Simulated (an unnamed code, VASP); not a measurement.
# One calculation of SnO2, two programs

```xyz
6
Lattice="5.0952 0.0000 0.0000 0.0000 5.0971 0.0000 0.0000 0.0000 2.9057" Properties=species:S:1:pos:R:3 pbc="T T T"
Sn    2.5476    2.5486    1.4528
Sn    0.0000    0.0000    0.0000
O     1.5617    1.5631    0.0000
O     4.1093    0.9855    1.4528
O     0.9859    4.1117    1.4528
O     3.5335    3.5340    0.0000
```

Alike in both runs: task single point; functional revPBE; k mesh 6 × 6 × 10; occupations tetrahedron; no spin polarisation.

|  | VASP | unnamed code |
| --- | --- | --- |
| version | VASP 6.6.1 | unnamed code |
| potentials or method | VASP PAW PBE potentials, release 64 (Sn_d, O) | scalar-relativistic, plane waves, PAW |
| plane-wave cutoff (eV) | 600 | 420 |
| valence electrons in the cell | 52 | 52 |

|  | VASP | unnamed code | unnamed code less VASP |
| --- | --- | --- | --- |
| gap on the k mesh at the Fermi level (eV) | 1.37 | 1.38 | +0.014 |
| pressure (GPa) | 13.1 | 12.7 | -0.36 |
| traceless stress, the component that is largest in VASP (GPa) | 26.82 | 26.51 | -0.313 |
| rms of the force components (eV/Å) | 0.198 | 0.169 | -0.0283 |

VASP's potentials were made for PBE, not for revPBE. Atom by atom the forces differ by 0.028 eV/Å (rms over components). The unnamed code's warnings: band table not solved further, tetrahedron derivatives may miss energy slope.

Cost of the runs:

- unnamed code: 13 s of wall time on 1 thread of an Arm Neoverse V2, started by `dft run input.yaml --threads 1 --pin off --max-ram 2560MiB --backend cpu --events-out ev --progress --plain --runs-dir out`.

Each run was timed once on a host shared with other jobs, which can slow it. A run may also have computed things that aren't shown. The unnamed code was a development build. These times show the scale of the cost.
